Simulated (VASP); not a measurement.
# LaTiO3 in VASP: further runs

The runs below take LaTiO3 through single point, with LDA.

Program: VASP 6.6.1. These are calculated values, not measurements. Logs are shortened: lines on timing, memory, paths and dates and some standing lists are left out, and cuts for length are marked.

## 1. The cell of the first run

The structure is tetragonal, space group P4mm (No. 99). Conventional cell: a = 3.920 Å, b = 3.920 Å, c = 3.920 Å, α = 90.00°, β = 90.00°, γ = 90.00°. La (site symmetry 4mm) has 12 O at 2.77 Å and 8 Ti at 3.39 Å within 3.7 Å. Ti (site symmetry 4mm) has 6 O at 1.91 to 2.01 Å within 2.5 Å. O (site symmetry 2mm) has 2 Ti at 1.96 Å within 2.6 Å. O (site symmetry 4mm) has 2 Ti at 1.91 to 2.01 Å within 2.5 Å.

## 2. Single point, LDA

Contents of INCAR:

```
SYSTEM = LaTiO3
PREC = Accurate
ENCUT = 600
EDIFF = 1E-6
ISMEAR = 0
SIGMA = 0.1
LREAL = .FALSE.
LASPH = .TRUE.
NELM = 200
ALGO = Normal
ISIF = 2
LWAVE = .FALSE.
LCHARG = .FALSE.
NBANDS = 28
GGA_COMPAT = .FALSE.
LMAXMIX = 6
```

Contents of KPOINTS:

```
Automatic mesh
0
Gamma
  5 5 5
  0.5 0.5 0.5
```

Contents of POSCAR:

```
LaTiO3
1.0
    3.9200000000      0.0000000000      0.0000000000
    0.0000000000      3.9200000000      0.0000000000
    0.0000000000      0.0000000000      3.9200000000
La Ti O
1 1 3
Direct
    0.0000000000      0.0000000000      0.0000000000
    0.5000000000      0.5000000000      0.5000000000
    0.5000000000      0.5000000000      0.0000000000
    0.0000000000      0.5000000000      0.5000000000
    0.5000000000      0.0127551020      0.5000000000
```

Potentials or basis: VASP PAW LDA potentials, release 64 (La, Ti_sv, O).

Command:

```bash
> cat potpaw_LDA.64/La/POTCAR potpaw_LDA.64/Ti_sv/POTCAR potpaw_LDA.64/O/POTCAR > POTCAR
> mpirun -np 1 vasp_std > vasp.out
```

OUTCAR:

```text
SYSTEM = LaTiO3
   PREC = Accurate
   ENCUT = 600
   EDIFF = 1E-6
   ISMEAR = 0
   LREAL = .FALSE.
   LASPH = .TRUE.
   NELM = 200
   ISIF = 2

 ion  position               nearest neighbor table
   1  0.000  0.000  0.000-   3 2.77   4 2.77   4 2.77   3 2.77   4 2.77   4 2.77   3 2.77   3 2.77
                             5 2.77   5 2.77   5 2.77   5 2.77
   2  0.500  0.500  0.500-   5 1.91   4 1.96   3 1.96   3 1.96   4 1.96   5 2.01
   3  0.500  0.500  0.000-   2 1.96   2 1.96   1 2.77   1 2.77   1 2.77   1 2.77
   4  0.000  0.500  0.500-   2 1.96   2 1.96   1 2.77   1 2.77   1 2.77   1 2.77
   5  0.500  0.013  0.500-   2 1.91   2 2.01   1 2.77   1 2.77   1 2.77   1 2.77

  LATTYP: Found a simple cubic cell.
 ALAT       =     3.9200000000

  Lattice vectors:

 A1 = (   3.9200000000,   0.0000000000,   0.0000000000)
 A2 = (   0.0000000000,   3.9200000000,   0.0000000000)
 A3 = (   0.0000000000,   0.0000000000,   3.9200000000)

Analysis of symmetry for initial positions (statically):
=====================================================================
 Subroutine PRICEL returns:
 Original cell was already a primitive cell.

 Routine SETGRP: Setting up the symmetry group for a
 simple cubic supercell.

 Subroutine GETGRP returns: Found  8 space group operations
 (whereof  8 operations were pure point group operations)
 out of a pool of 48 trial point group operations.

The static configuration has the point symmetry C_4v.

Analysis of symmetry for dynamics (positions and initial velocities):
=====================================================================
 Subroutine PRICEL returns:
 Original cell was already a primitive cell.

 Routine SETGRP: Setting up the symmetry group for a
 simple cubic supercell.

 Subroutine GETGRP returns: Found  8 space group operations
 (whereof  8 operations were pure point group operations)
 out of a pool of 48 trial point group operations.

The dynamic configuration has the point symmetry C_4v.

 Subroutine INISYM returns: Found  8 space group operations
 (whereof  8 operations are pure point group operations),
 and found     1 'primitive' translations

----------------------------------------------------------------------------------------

                                     Primitive cell

  volume of cell :      60.2363

[... 86 lines left out ...]
   NELM   =    200;   NELMIN=  2; NELMDL= -5     # of ELM steps
   EDIFF  = 0.1E-05   stopping-criterion for ELM
   LREAL  =      F    real-space projection
   EDIFFG = 0.1E-04   stopping-criterion for IOM
   NSW    =      0    number of steps for IOM
   IBRION =     -1    ionic relax: 0-MD 1-quasi-New 2-CG
   NFREE  =      0    steps in history (QN), initial steepest desc. (CG)
   ISIF   =      2    stress and relaxation
   ISYM   =      2    0-nonsym 1-usesym 2-fastsym
   POTIM  = 0.5000    time-step for ionic-motion
   TEBEG  =    0.0;   TEEND  =   0.0 temperature during run
   PSTRESS=    0.0 pullay stress
   NELECT =      41.0000    total number of electrons
   NUPDOWN=      -1.0000    fix difference up-down
   EMIN   =  10.00;   EMAX   =-10.00  energy-range for DOS
   EFERMI =   0.00;   METHOD = LEGACY
   ISMEAR =     0;   SIGMA  =   0.10  broadening in eV -4-tet -1-fermi 0-gaus
   EFERMI_NEDOS =   21; number of points for ismear=-14 and -15
   IALGO  =     38    algorithm
   IMIX   =      4    mixing-type and parameters
     AMIX     =   0.40;   BMIX     =  1.00
     AMIX_MAG =   1.60;   BMIX_MAG =  1.00
  volume/ion in A,a.u.               =      12.05        81.30
  Fermi-wavevector in a.u.,A,eV,Ry     =   1.440069  2.721336 28.215755  2.073800
  Thomas-Fermi vector in A             =   2.558854
   LORBIT       =      0    0 simple, 1 ext, 2 COOP (PROOUT), +10 PAW based schemes
   GGA     = CA    functional components
   LHFCALC =     F    Hartree Fock is set to
   AEXX    =    0.0000 exact exchange contribution
   IVDW    =     0    specifies the selected vdW correction
   LEPSILON=     F    determine dielectric tensor
   LRPA    =     F    only Hartree local field effects (RPA)
 non-spin polarized calculation
 Gauss-broadening in eV      SIGMA  =   0.10
  energy-cutoff  :      600.00
  volume of cell :       60.24
 maximum number of plane-waves:      2024
 NGX is ok and might be reduce to    32

 number of electron      40.9999978 magnetization

 Free energy of the ion-electron system (eV)
  ---------------------------------------------------
  ext. energy  EPLUGINS =         0.00000000
  ---------------------------------------------------
  free energy    TOTEN  =       -48.11487916 eV

  energy without entropy =      -48.10912002  energy(sigma->0) =      -48.11199959

 E-fermi :  10.7358     XC(G=0): -12.1585

 val. band max:       10.2632356643   @ k =   0.5000   0.1000   0.1000
 cond. band min:      10.8281622830   @ k =   0.1000   0.1000   0.1000
 fundamental gap:      0.5649266187
 Fermi energy:        10.7358160751

 k-point     1 :       0.1000    0.1000    0.1000
  band No.  band energies     occupation
      1     -46.8584      2.00000
      2     -23.6360      2.00000
      3     -23.6176      2.00000
      4     -23.6120      2.00000
      5     -23.1828      2.00000
      6      -9.9535      2.00000
[... 547 lines left out ...]
     27      11.8761      0.00000
     28      12.3091      0.00000

------------------------ aborting loop because EDIFF is reached ----------------------------------------

  FORCE on cell =-STRESS in cart. coord.  units (eV):
  Direction    XX          YY          ZZ          XY          YZ          ZX
  --------------------------------------------------------------------------------------
  -------------------------------------------------------------------------------------
  Total       -2.6780398     -2.5201191     -2.6780398      0.0000000      0.0000000      0.0000000
  in kB      -71.2310608    -67.0306513    -71.2310608      0.0000000      0.0000000      0.0000000
  external PRESSURE =     -69.8309243 kB  Pullay stress =       0.0000000 kB

 VOLUME and BASIS-vectors are now :
 -----------------------------------------------------------------------------
  energy-cutoff  :      600.00
  volume of cell :       60.24
      direct lattice vectors                 reciprocal lattice vectors
     3.920000000  0.000000000  0.000000000     0.255102041  0.000000000  0.000000000
     0.000000000  3.920000000  0.000000000     0.000000000  0.255102041  0.000000000
     0.000000000  0.000000000  3.920000000     0.000000000  0.000000000  0.255102041

 POSITION                                       TOTAL-FORCE (eV/Angst)
 -----------------------------------------------------------------------------------
      0.00000      0.00000      0.00000        -0.000000      0.039832      0.000000
      1.96000      1.96000      1.96000        -0.000000      0.605510      0.000000
      1.96000      1.96000      0.00000        -0.000000      0.162981      0.000000
      0.00000      1.96000      1.96000        -0.000000      0.162981      0.000000
      1.96000      0.05000      1.96000         0.000000     -0.971303     -0.000000
 -----------------------------------------------------------------------------------
    total drift:                                0.000000     -0.000373     -0.000000

  FREE ENERGIE OF THE ION-ELECTRON SYSTEM (eV)
  ---------------------------------------------------
  free  energy   TOTEN  =       -48.1148791612 eV

  energy  without entropy=      -48.1091200205  energy(sigma->0) =      -48.11199959
```

OSZICAR:

```text
N       E                     dE             d eps       ncg     rms          rms(c)
DAV:   1     0.458746464542E+03    0.45875E+03   -0.20139E+04  1208   0.248E+03
DAV:   2     0.580882361372E+02   -0.40066E+03   -0.37375E+03  1024   0.461E+02
DAV:   3    -0.479377004633E+02   -0.10603E+03   -0.10198E+03  1676   0.195E+02
DAV:   4    -0.553377231756E+02   -0.74000E+01   -0.73553E+01  1528   0.612E+01
DAV:   5    -0.559370924313E+02   -0.59937E+00   -0.59296E+00  1756   0.128E+01    0.232E+01
DAV:   6    -0.490231747803E+02    0.69139E+01   -0.83390E+01  1648   0.643E+01    0.103E+01
DAV:   7    -0.481084986802E+02    0.91468E+00   -0.12106E+01  1728   0.297E+01    0.695E+00
DAV:   8    -0.481225535754E+02   -0.14055E-01   -0.12656E+00  1552   0.806E+00    0.235E+00
DAV:   9    -0.481165563990E+02    0.59972E-02   -0.22411E-01  1836   0.321E+00    0.671E-01
DAV:  10    -0.481144963239E+02    0.20601E-02   -0.45952E-02  1684   0.191E+00    0.336E-01
DAV:  11    -0.481152781247E+02   -0.78180E-03   -0.42651E-03  1392   0.611E-01    0.144E-01
DAV:  12    -0.481148560278E+02    0.42210E-03   -0.23498E-03  1648   0.447E-01    0.269E-02
DAV:  13    -0.481148777015E+02   -0.21674E-04   -0.20360E-04  1696   0.954E-02    0.124E-02
DAV:  14    -0.481148793837E+02   -0.16822E-05   -0.20069E-05  1756   0.308E-02    0.644E-03
DAV:  15    -0.481148791612E+02    0.22241E-06   -0.69764E-07  1160   0.727E-03
   1 F= -.48114879E+02 E0= -.48112000E+02  d E =-.575914E-02
```

stdout:

```text
POSCAR found type information on POSCAR LaTiO
 POSCAR found :  3 types and       5 ions
 scaLAPACK will be used
 LDA part: xc-table for (Slater(with rela. corr.)+CA(PZ))
 , standard interpolation
 POSCAR, INCAR and KPOINTS ok, starting setup
 FFT: planning ... GRIDC
 FFT: planning ... GRID_SOFT
 FFT: planning ... GRID
 WAVECAR not read
 entering main loop
```

Run time: 21 s. Hardware: 1 thread of Intel Xeon 8481C, shared host; peak memory 0.19 GiB.

What came out:

| Property | Result |
| --- | --- |
| Free energy | -48.1149 eV |
| Pressure | -7.0 GPa |
| Largest force | 0.971 eV/Å |
| Band gap on the k mesh | zero (an odd number of electrons rules out a gap without spin polarisation) |

Forces on the atoms (eV/Å):
```
La   0.000  0.040  0.000
Ti   0.000  0.606  0.000
O    0.000  0.163  0.000
O    0.000  0.163  0.000
O    0.000 -0.971  0.000
```

Stress tensor (GPa, compression positive):
```
-7.12  0.00  0.00
 0.00 -6.70  0.00
 0.00  0.00 -7.12
```

Caveat: the cell stands under tension; spin-orbit coupling is left out, which moves the levels of the heavy elements; an odd number of electrons without spin polarisation forces a metal; a magnetic or distorted state may lie lower; semilocal functionals often make such compounds metallic where correlation or magnetic order opens a gap, which also shifts bond lengths.

## 3. Single point, LDA

Contents of INCAR:

```
SYSTEM = LaTiO3
ALGO     = Normal         ! electronic algorithm
EDIFF    = 1E-6           ! SCF threshold, eV
ENCUT    = 600            ! plane-wave cutoff, eV
GGA      = CA             ! functional
GGA_COMPAT= .FALSE.      
ISIF     = 2              ! what is computed and relaxed
ISMEAR   = 0              ! smearing method
LASPH    = .TRUE.         ! aspherical terms in the spheres
LCHARG   = .TRUE.         ! write CHGCAR
LELF     = .TRUE.         ! ELF
LMAXMIX  = 6              ! l up to which the mixer works
LREAL    = .FALSE.        ! projectors in reciprocal space
LVHAR    = .TRUE.       
LWAVE    = .FALSE.        ! write WAVECAR
NBANDS   = 28             ! bands
NELM     = 200            ! most SCF steps
PREC     = Accurate       ! precision mode
SIGMA    = 0.1            ! smearing width, eV
```

KPOINTS is that of step 2.

Edit POSCAR of step 2 so:

```diff
@@ -12,2 +12,2 @@
     0.0000000000      0.5000000000      0.5000000000
-    0.5000000000      0.0127551020      0.5000000000
+    0.5000000000      0.0000000000      0.5000000000
```

Potentials or basis: VASP PAW LDA potentials, release 64 (La, Ti_sv, O).

Command:

```bash
> cat potpaw_LDA.64/La/POTCAR potpaw_LDA.64/Ti_sv/POTCAR potpaw_LDA.64/O/POTCAR > POTCAR
> mpirun -np 1 vasp_std > vasp.out
```

Run time: 19 s. Hardware: 1 thread of Intel Xeon 8481C, shared host; peak memory 0.17 GiB.

It converged, with:

```yaml
Free_energy: -48.1390 eV
Pressure: -7.2 GPa
Band_gap_on_the_k_mesh: zero (an odd number of electrons rules out a gap without spin polarisation)
```

Levels at points of the mesh, in eV from the Fermi level:
```
           k point  band 16  band 17  band 18  band 19  band 20  band 21  band 22  band 23  band 24  band 25
(0.50, 0.50, 0.50)    -6.85    -6.85    -3.94    -3.94    -3.94     0.63     0.63     0.63     0.95     1.14
```

Caveat: the cell stands under tension; spin-orbit coupling is left out, which moves the levels of the heavy elements; an odd number of electrons without spin polarisation forces a metal; a magnetic or distorted state may lie lower; semilocal functionals often make such compounds metallic where correlation or magnetic order opens a gap, which also shifts bond lengths.

The gap in the log of VASP goes by the Fermi energy; the results here count the filled bands.